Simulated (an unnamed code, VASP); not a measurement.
# Two plane-wave programs on LiF

```
CELL_PARAMETERS angstrom
0.00000 2.04050 2.04050
2.04050 0.00000 2.04050
2.04050 2.04050 0.00000
ATOMIC_POSITIONS crystal
F 0.50000 0.50000 0.50000
Li 0.00000 0.00000 0.00000
```

Alike in both runs: task single point; functional HSE06; k mesh 8 × 8 × 8; occupations fermi-dirac, width 0.05 eV; no spin polarisation.

|  | VASP | unnamed code |
| --- | --- | --- |
| version | VASP 6.6.1 | unnamed code |
| potentials or method | VASP PAW PBE potentials, release 64 (F, Li_sv) | unnamed-code PAW |
| plane-wave cutoff (eV) | 520 | 420 |
| valence electrons in the cell | 10 | 10 |

The unnamed code gave:

| Property | Result |
| --- | --- |
| gap on the k mesh at the Fermi level (eV) | 11.03 |
| least direct gap on the mesh (eV) | 11.03 |

Question: Estimate VASP's values.

Answer: gap on the k mesh at the Fermi level (eV): 11.02; least direct gap on the mesh (eV): 11.02.

Noted on VASP's run: the cutoff is under 1.25 times that of the potentials, so the pressure is a little rough.

Time and hardware:

- unnamed code: 7.9 s of wall time on 1 NVIDIA H100 GPU, with 2 threads of an AMD EPYC 7R13 (Zen 3).

Each run was timed once on a host shared with other jobs, which can slow it. A time includes anything else that the run computed. The unnamed code was a development build.
